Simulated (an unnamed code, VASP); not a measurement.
C: VASP beside the unnamed code

```
C
1.0
     2.84490    0.00000    0.00000
     0.00000    2.84490    0.00000
     0.00000    0.00000    2.84490
C
4
Direct
  0.62500 0.62500 0.62500
  0.87500 0.37500 0.12500
  0.12500 0.87500 0.37500
  0.37500 0.12500 0.87500
```

Alike in both runs: task relaxation of cell and atoms; functional PBE; k mesh 16 × 16 × 16; occupations gaussian, width 0.1 eV; no spin polarisation.

|  | VASP | unnamed code |
| --- | --- | --- |
| version | VASP 6.6.1 | unnamed code |
| potentials or method | VASP PAW PBE potentials, release 64 (C) | scalar-relativistic, plane waves, PAW |
| plane-wave cutoff (eV) | 600 | 420 |
| valence electrons in the cell | 16 | 16 |

The unnamed code gave:

```
gap on the k mesh at the Fermi level, each at its own relaxed structure (eV)  : none
relaxed volume (Å³/atom)                                                      : 5.76
relaxed length of the cell vector where the two differ most in proportion (Å) : 2.845
```

Q: Which values does VASP return?

A: gap on the k mesh at the Fermi level, each at its own relaxed structure (eV): none; relaxed volume (Å³/atom): 5.75; relaxed length of the cell vector where the two differ most in proportion (Å): 2.844.

A gap of «none» marks a metal or a gap that the smearing closes.
